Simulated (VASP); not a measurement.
Set up this calculation in VASP 6.6.1, as the native input.

```yaml
Task: single point
Functional: PBE
Potentials_or_basis: VASP PAW PBE potentials, release 64 (Na_pv, B)
Cutoff: 500 eV
k_mesh: 3 × 3 × 3
Occupations: gaussian, width 0.1 eV
Spin: no spin polarisation
Dipole_correction: no
Further_INCAR_settings: ALGO = Normal; EDIFF = 1e-06; NBANDS = 12
```

The structure of NaB lies in POSCAR:

```
NaB
1.0
    0.0000000000      2.6838690000      2.6838690000
    2.6838690000      0.0000000000      2.6838690000
    2.6838690000      2.6838690000      0.0000000000
Na B
1 1
Direct
    0.0000000000      0.0000000000      0.0000000000
    0.5000000000      0.5000000000      0.5000000000
```

These files were run (other wordings do the same):

INCAR

```
SYSTEM = NaB
PREC = Accurate ; ENCUT = 500
EDIFF = 1E-6 ; ISMEAR = 0
SIGMA = 0.1 ; LREAL = .False.
LASPH = .True. ; NELM = 120
ALGO = Normal ; ISIF = 2
LWAVE = .False. ; LCHARG = .False.
GGA = PE ; NBANDS = 12
GGA_COMPAT = .False.
```

KPOINTS

```
Automatic mesh
0
Gamma
  3 3 3
  0 0 0
```

Potentials or basis: VASP PAW PBE potentials, release 64 (Na_pv, B).

Command:

```console
$ cat potpaw_PBE.64/Na_pv/POTCAR potpaw_PBE.64/B/POTCAR > POTCAR
$ mpirun -np 1 vasp_std > vasp.out
```

Results of the run:

```
Pressure               : 0.7 GPa
Band gap on the k mesh : zero (bands 5 and 6 overlap by 2.99 eV)
```

Caveat: the k points lie up to 0.68 Å⁻¹ apart, too coarse for converged energies and pressures of a metal.

It took 2.4 s on 1 thread of Intel Xeon 8481C, on a shared host, peak memory 0.14 GiB.
